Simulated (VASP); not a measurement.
# CdBr in VASP: further runs, part 2 of 2

VASP 6.6.1.

### Step 4. Single point, PBE (atoms moved at random)

Contents of INCAR:

```
PREC = Accurate ; ENCUT = 520
EDIFF = 1E-6 ; ISMEAR = -1
SIGMA = 0.05 ; LREAL = False
LASPH = True ; NELM = 100
ALGO = Normal ; ISIF = 2
LWAVE = False ; LCHARG = False
GGA = PE ; NBANDS = 16
```

Contents of KPOINTS:

```
regular mesh
0
Gamma
  8 8 6
```

Contents of POSCAR:

```
CdBr
1.0
    3.3632311200      0.0000000000      0.0000000000
    0.0000000000      3.3632311200      0.0000000000
    0.0000000000      0.0000000000      4.8437139000
Cd Br
1 1
Direct
   -0.0085920000     -0.0088030000     -0.0011780000
    0.5003820000      0.4955500000      0.5050170000
```

Potentials or basis: VASP PAW PBE potentials, release 64 (Cd, Br).

Run with:

```sh
$ cat potpaw_PBE.64/Cd/POTCAR potpaw_PBE.64/Br/POTCAR > POTCAR
$ mpirun -np 1 vasp_std > vasp.out
```

OUTCAR:

```text
PREC = Accurate
   ENCUT = 520
   EDIFF = 1E-6
   ISMEAR = -1
   LREAL = False
   LASPH = True
   NELM = 100
   ISIF = 2
   GGA = PE

 ion  position               nearest neighbor table
   1  0.991  0.991  0.999-
   2  0.500  0.496  0.505-

  LATTYP: Found a simple tetragonal cell.
 ALAT       =     3.3632311200
 C/A-ratio  =     1.4401965631

  Lattice vectors:

 A1 = (   3.3632311200,   0.0000000000,   0.0000000000)
 A2 = (   0.0000000000,   3.3632311200,   0.0000000000)
 A3 = (   0.0000000000,   0.0000000000,   4.8437139000)

Analysis of symmetry for initial positions (statically):
=====================================================================
 Subroutine PRICEL returns:
 Original cell was already a primitive cell.

 Routine SETGRP: Setting up the symmetry group for a
 simple tetragonal supercell.

 Subroutine GETGRP returns: Found  1 space group operations
 (whereof  1 operations were pure point group operations)
 out of a pool of 16 trial point group operations.

The static configuration has the point symmetry C_1 .

Analysis of symmetry for dynamics (positions and initial velocities):
=====================================================================
 Subroutine PRICEL returns:
 Original cell was already a primitive cell.

 Routine SETGRP: Setting up the symmetry group for a
 simple tetragonal supercell.

 Subroutine GETGRP returns: Found  1 space group operations
 (whereof  1 operations were pure point group operations)
 out of a pool of 16 trial point group operations.

The dynamic configuration has the point symmetry C_1 .

 Subroutine INISYM returns: Found  1 space group operations
 (whereof  1 operations are pure point group operations),
 and found     1 'primitive' translations

----------------------------------------------------------------------------------------

                                     Primitive cell

  volume of cell :      54.7888

  direct lattice vectors                    reciprocal lattice vectors
     3.363231120  0.000000000  0.000000000     0.297333119  0.000000000  0.000000000
     0.000000000  3.363231120  0.000000000     0.000000000  0.297333119  0.000000000
     0.000000000  0.000000000  4.843713900     0.000000000  0.000000000  0.206453152

  length of vectors
     3.363231120  3.363231120  4.843713900     0.297333119  0.297333119  0.206453152

  position of ions in fractional coordinates (direct lattice)
     0.991408000  0.991197000  0.998822000
     0.500382000  0.495550000  0.505017000

  ion indices of the primitive-cell ions
   primitive index   ion index
                 1           1
                 2           2

----------------------------------------------------------------------------------------

 KPOINTS: regular mesh

Automatic generation of k-mesh.
 Grid dimensions read from file:
 generate k-points for:    8    8    6

 Generating k-lattice:

  Cartesian coordinates                     Fractional coordinates (reciprocal lattice)
     0.037166640  0.000000000  0.000000000     0.125000000  0.000000000  0.000000000
     0.000000000  0.037166640  0.000000000     0.000000000  0.125000000  0.000000000
     0.000000000  0.000000000  0.034408859     0.000000000  0.000000000  0.166666667

  Length of vectors
     0.037166640  0.037166640  0.034408859

  Shift w.r.t. Gamma in fractional coordinates (k-lattice)
     0.000000000  0.000000000  0.000000000

 Subroutine IBZKPT returns following result:
 ===========================================

 Found    196 irreducible k-points:

 Following reciprocal coordinates:
            Coordinates               Weight
  0.000000  0.000000  0.000000      1.000000
  0.125000  0.000000  0.000000      2.000000
  0.000000  0.125000  0.000000      2.000000
  0.250000  0.000000  0.000000      2.000000
  0.000000  0.250000  0.000000      2.000000
  0.375000  0.000000  0.000000      2.000000
[... 16 lines left out ...]
 -0.250000  0.250000  0.000000      2.000000
  0.375000  0.250000  0.000000      2.000000
 [... further k-points ...]
   k-points           NKPTS =    196   k-points in BZ     NKDIM =    196   number of bands    NBANDS=     16
   number of dos      NEDOS =    301   number of ions     NIONS =      2
   total plane-waves  NPLWV =  28224
   dimension x,y,z NGX =    28 NGY =   28 NGZ =   36
   dimension x,y,z NGXF=    56 NGYF=   56 NGZF=   72
   ions per type =               1   1
   NGX,Y,Z   is equivalent  to a cutoff of  13.84, 13.84, 12.36 a.u.
   NGXF,Y,Z  is equivalent  to a cutoff of  27.68, 27.68, 24.71 a.u.
 SYSTEM =  unknown system
   PREC   = accura    normal or accurate (medium, high low for compatibility)
   ISTART =      0    job   : 0-new  1-cont  2-samecut
   ICHARG =      2    charge: 1-file 2-atom 10-const
   ISPIN  =      1    spin polarized calculation?
   LNONCOLLINEAR =      F non collinear calculations
   LSORBIT =      F    spin-orbit coupling
   LASPH  =      T    aspherical Exc in radial PAW
   ENCUT  =  520.0 eV  38.22 Ry    6.18 a.u.   6.25  6.25  9.01*2*pi/ulx,y,z
   NELM   =    100;   NELMIN=  2; NELMDL= -5     # of ELM steps
   EDIFF  = 0.1E-05   stopping-criterion for ELM
   LREAL  =      F    real-space projection
   EDIFFG = 0.1E-04   stopping-criterion for IOM
   NSW    =      0    number of steps for IOM
   IBRION =     -1    ionic relax: 0-MD 1-quasi-New 2-CG
   NFREE  =      0    steps in history (QN), initial steepest desc. (CG)
   ISIF   =      2    stress and relaxation
   ISYM   =      2    0-nonsym 1-usesym 2-fastsym
   POTIM  = 0.5000    time-step for ionic-motion
   TEBEG  =    0.0;   TEEND  =   0.0 temperature during run
   PSTRESS=    0.0 pullay stress
   NELECT =      19.0000    total number of electrons
   NUPDOWN=      -1.0000    fix difference up-down
   EMIN   =  10.00;   EMAX   =-10.00  energy-range for DOS
   EFERMI =   0.00;   METHOD = LEGACY
   ISMEAR =    -1;   SIGMA  =   0.05  broadening in eV -4-tet -1-fermi 0-gaus
   EFERMI_NEDOS =   21; number of points for ismear=-14 and -15
   IALGO  =     38    algorithm
   IMIX   =      4    mixing-type and parameters
     AMIX     =   0.40;   BMIX     =  1.00
     AMIX_MAG =   1.60;   BMIX_MAG =  1.00
  volume/ion in A,a.u.               =      27.39       184.87
  Fermi-wavevector in a.u.,A,eV,Ry     =   1.150170  2.173506 17.999027  1.322891
  Thomas-Fermi vector in A             =   2.286836
   LORBIT       =      0    0 simple, 1 ext, 2 COOP (PROOUT), +10 PAW based schemes
   GGA     = PE    functional components
   LHFCALC =     F    Hartree Fock is set to
   AEXX    =    0.0000 exact exchange contribution
   IVDW    =     0    specifies the selected vdW correction
   LEPSILON=     F    determine dielectric tensor
   LRPA    =     F    only Hartree local field effects (RPA)
 non-spin polarized calculation
  energy-cutoff  :      520.00
  volume of cell :       54.79
 maximum number of plane-waves:      1492
 NGX is ok and might be reduce to    28
   NGX = 13   NGY = 13   NGZ = 19

 number of electron      19.0000005 magnetization

 Free energy of the ion-electron system (eV)
  ---------------------------------------------------
  ext. energy  EPLUGINS =         0.00000000
  ---------------------------------------------------
  free energy    TOTEN  =        -2.43745870 eV

  energy without entropy =       -2.42457023  energy(sigma->0) =       -2.43101446

 E-fermi :   1.5282     XC(G=0):  -9.4088

 val. band max:        1.4934487773   @ k =   0.3750  -0.1250  -0.1667
 cond. band min:       1.5464671188   @ k =  -0.2500   0.3750   0.3333
 fundamental gap:      0.0530183415
 Fermi energy:         1.5282334410

 k-point     1 :       0.0000    0.0000    0.0000
  band No.  band energies     occupation
      1     -13.2829      2.00000
      2      -7.0660      2.00000
      3      -6.8145      2.00000
      4      -6.5125      2.00000
      5      -6.5124      2.00000
      6      -6.4707      2.00000
[... 8 lines left out ...]
     15      11.3247      0.00000
     16      14.6991      0.00000
[... 419 lines left out ...]
 k-point    24 :       0.3750    0.2500    0.0000
  band No.  band energies     occupation
      1     -12.5541      2.00000
      2      -6.7413      2.00000
      3      -6.7288      2.00000
      4      -6.6499      2.00000
      5      -6.6092      2.00000
      6      -6.5210      2.00000
[... 8 lines left out ...]
     15      11.0229      0.00000
     16      12.9865      0.00000

 [... further k-points ...]

------------------------ aborting loop because EDIFF is reached ----------------------------------------

  FORCE on cell =-STRESS in cart. coord.  units (eV):
  Direction    XX          YY          ZZ          XY          YZ          ZX
  --------------------------------------------------------------------------------------
  -------------------------------------------------------------------------------------
  Total        1.1762879      1.1769079     -2.2587013      0.0000117      0.0001591      0.0003450
  in kB       34.3979287     34.4160603    -66.0507082      0.0003420      0.0046538      0.0100891
  external PRESSURE =       0.9210936 kB  Pullay stress =       0.0000000 kB

 VOLUME and BASIS-vectors are now :
 -----------------------------------------------------------------------------
  energy-cutoff  :      520.00
  volume of cell :       54.79
      direct lattice vectors                 reciprocal lattice vectors
     3.363231120  0.000000000  0.000000000     0.297333119  0.000000000  0.000000000
     0.000000000  3.363231120  0.000000000     0.000000000  0.297333119  0.000000000
     0.000000000  0.000000000  4.843713900     0.000000000  0.000000000  0.206453152

 POSITION                                       TOTAL-FORCE (eV/Angst)
 -----------------------------------------------------------------------------------
      3.33433      3.33362      4.83801        -0.011984     -0.005843     -0.023332
      1.68290      1.66665      2.44616         0.011984      0.005843      0.023332
 -----------------------------------------------------------------------------------
    total drift:                               -0.000104      0.000030     -0.000193

  FREE ENERGIE OF THE ION-ELECTRON SYSTEM (eV)
  ---------------------------------------------------
  free  energy   TOTEN  =        -2.4374586960 eV

  energy  without entropy=       -2.4245702318  energy(sigma->0) =       -2.43101446
```

OSZICAR:

```text
N       E                     dE             d eps       ncg     rms          rms(c)
DAV:   1     0.120594230396E+03    0.12059E+03   -0.91567E+03  6360   0.105E+03
DAV:   2     0.201643834375E+01   -0.11858E+03   -0.11169E+03  7656   0.259E+02
DAV:   3    -0.297174573792E+01   -0.49882E+01   -0.49779E+01  7352   0.548E+01
DAV:   4    -0.299047418828E+01   -0.18728E-01   -0.18728E-01  8072   0.342E+00
DAV:   5    -0.299056353192E+01   -0.89344E-04   -0.89344E-04  7552   0.214E-01    0.499E+00
DAV:   6    -0.248889553359E+01    0.50167E+00   -0.58810E-01  8216   0.706E+00    0.295E+00
DAV:   7    -0.244253322638E+01    0.46362E-01   -0.13313E-01  7880   0.227E+00    0.134E+00
DAV:   8    -0.243757595266E+01    0.49573E-02   -0.15243E-02  7816   0.117E+00    0.265E-01
DAV:   9    -0.243742874015E+01    0.14721E-03   -0.14127E-03  7728   0.307E-01    0.892E-02
DAV:  10    -0.243744376188E+01   -0.15022E-04   -0.13682E-04  7104   0.104E-01    0.573E-02
DAV:  11    -0.243745915373E+01   -0.15392E-04   -0.30336E-05  7520   0.459E-02    0.741E-03
DAV:  12    -0.243745869595E+01    0.45777E-06   -0.18687E-06  6640   0.128E-02
   1 F= -.24374587E+01 E0= -.24310145E+01  d E =-.128885E-01
```

stdout:

```text
POSCAR found type information on POSCAR CdBr
 POSCAR found :  2 types and       2 ions
 scaLAPACK will be used
 LDA part: xc-table for (Slater+PW92), standard interpolation
 POSCAR, INCAR and KPOINTS ok, starting setup
 FFT: planning ... GRIDC
 FFT: planning ... GRID_SOFT
 FFT: planning ... GRID
 WAVECAR not read
 entering main loop
```

Run time: 84 s. Hardware: 1 thread of AMD EPYC 9R45 (Zen 5), shared host; peak memory 0.28 GiB.

Results:

```
Free energy            : -2.4375 eV
Pressure               : 0.1 GPa
Largest force          : 0.027 eV/Å
Band gap on the k mesh : zero (an odd number of electrons rules out a gap without spin polarisation)
```

Forces on the atoms (eV/Å):
```
Cd  -0.012 -0.006 -0.023
Br   0.012  0.006  0.023
```

Caveat: the cell differs from its parent crystal (atoms moved at random); an odd number of electrons without spin polarisation forces a metal; a magnetic or distorted state may lie lower.

### Step 5. Summary

| cell | gap on the mesh (eV) | pressure (GPa) |
| --- | --- | --- |
| a = 3.407, b = 3.407, c = 4.907 Å, 2 atoms | none | -0.9 |
| a = 3.429, b = 3.429, c = 4.939 Å, 2 atoms | none | -1.4 |
| a = 3.363, b = 3.363, c = 4.844 Å, 2 atoms | none | 0.1 |

Alike in all rows: task single point; level PBE; potentials or basis VASP PAW PBE potentials, release 64 (Cd, Br); no spin polarisation; k mesh 8 × 8 × 6; cutoff (eV) 520; smearing fermi-dirac 0.05 eV.

Caveats: an odd number of electrons without spin polarisation forces a metal; a magnetic or distorted state may lie lower.

Absolute energies hang on the potentials; compare differences alone.
